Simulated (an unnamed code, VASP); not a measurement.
**One calculation of Sb, two programs**

```
Sb
1.0
     5.81209    0.00000    0.00000
    -2.90604    5.03342    0.00000
     0.00000    0.00000    3.56306
Sb
3
Direct
  0.00000 0.00000 0.00000
  0.33333 0.66667 0.50000
  0.66667 0.33333 0.50000
```

Alike in both runs: task relaxation of cell and atoms; functional PBE; k mesh 3 × 3 × 6; occupations gaussian, width 0.1 eV; no spin polarisation.

|  | VASP | unnamed code |
| --- | --- | --- |
| version | VASP 6.6.1 | unnamed code |
| potentials or method | VASP PAW PBE potentials, release 64 (Sb), cutoff 600 eV | scalar-relativistic, plane waves, PAW |
| valence electrons in the cell | 15 | 45 |

```tsv
	VASP	unnamed code	unnamed code less VASP
gap on the k mesh at the Fermi level, each at its own relaxed structure (eV)	none	none	-
relaxed volume (Å³/atom)	27.35	27.34	-0.014
relaxed cell length with the largest relative difference (Å)	3.184	3.184	-0.0006
```

A gap of «none» marks a metal or a gap that the smearing closes. VASP's potentials hold 15 valence electrons a cell and the unnamed code's 45, so a difference there can come from the potentials and not from the codes.

The k mesh is coarse, so the values compare programs but aren't converged. Neither program's run includes spin-orbit coupling. Noted on VASP's run: the volume moved by over 15 %.
